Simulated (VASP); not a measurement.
TiO2:

```
Ti O
1.0
    -1.75312    1.87367    4.71011
     1.99449   -1.88337    4.80916
     1.77079    1.90104   -4.71394
Ti O
2 4
Direct
  0.75171 0.25501 0.49770
  0.99360 0.99308 0.99879
  0.54710 0.04901 0.51312
  0.80099 0.79720 0.00236
  0.20385 0.21079 0.99399
  0.95357 0.44004 0.48025
```

* Program: VASP 6.6.1
* Task: relaxation of cell and atoms
* Functional: PBEsol
* Potentials or basis: VASP PAW PBE potentials, release 64 (Ti_sv, O)
* Cutoff: 600 eV
* k mesh: 6 × 6 × 6
* Occupations: fermi-dirac, width 0.05 eV
* Spin: no spin polarisation

At the start: pressure 3.3 GPa; volume 11.27 Å³/atom.

Task: How do energy, volume and symmetry change on relaxing?

Result: Over 26 steps the energy falls by 32.5 meV/atom and the volume is 11.34 Å³/atom (+0.6 %); space group C2/m (No. 12, to 0.1 Å) before, I4_1/amd (No. 141, to 0.1 Å).

The path:
| step | energy change (eV) | largest force (eV/Å) | pressure (GPa) | volume (Å³) |
| --- | --- | --- | --- | --- |
| 1 | 0.0000 | 1.8916 | 3.32 | 67.60 |
| 2 | 0.0245 | 1.6459 | -5.08 | 69.85 |
| 3 | -0.1396 | 0.4762 | -1.68 | 68.65 |
| 4 | -0.1831 | 0.2321 | 0.56 | 67.86 |
| 5 | -0.1854 | 0.2160 | 1.28 | 67.65 |
| 6 | -0.1910 | 0.1914 | -0.84 | 68.29 |
| 7 | -0.1917 | 0.1447 | -0.33 | 68.13 |
| 8 | -0.1932 | 0.0714 | -0.09 | 68.06 |
| 9 | -0.1933 | 0.0654 | -0.10 | 68.07 |
| 10 | -0.1938 | 0.0580 | 0.12 | 67.99 |
| 11 | -0.1939 | 0.0576 | 0.31 | 67.93 |
| 12 | -0.1942 | 0.0396 | 0.17 | 67.99 |
| 13 | -0.1943 | 0.0374 | -0.09 | 68.06 |
| 14 | -0.1943 | 0.0327 | -0.09 | 68.04 |
| 15 | -0.1944 | 0.0290 | -0.04 | 68.03 |
| 16 | -0.1945 | 0.0488 | 0.05 | 68.00 |
| 17 | -0.1946 | 0.0291 | 0.07 | 68.00 |
| 18 | -0.1947 | 0.0194 | 0.07 | 67.99 |
| 19 | -0.1947 | 0.0136 | 0.03 | 68.02 |
| 20 | -0.1947 | 0.0160 | -0.22 | 68.09 |
| 21 | -0.1947 | 0.0146 | -0.18 | 68.06 |
| 22 | -0.1947 | 0.0136 | -0.09 | 68.03 |
| 23 | -0.1947 | 0.0143 | -0.08 | 68.04 |
| 24 | -0.1947 | 0.0146 | -0.09 | 68.05 |
| 25 | -0.1947 | 0.0147 | -0.12 | 68.05 |
| 26 | -0.1947 | 0.0075 | -0.07 | 68.03 |

Final structure:
```
Ti O
1.0
    -1.88328    1.88570    4.77858
     1.88932   -1.88693    4.78111
     1.88344    1.88699   -4.77929
Ti O
2 4
Direct
  0.75031 0.24997 0.49868
  0.00005 0.99873 0.99712
  0.54250 0.04017 0.49615
  0.79284 0.79188 0.99829
  0.20776 0.20799 0.99903
  0.95734 0.45637 0.49692
```

Caveat: the PAW data sets were made with another functional, which shifts forces and pressure a little.

Run time: the PBEsol cell relaxation behind this (6 atoms in its input) took 59 min of wall time on one MPI rank of AMD EPYC 9R45 (Zen 5). Launch command: `mpirun -np 1 vasp_std > vasp.out`. The host was shared with other jobs.
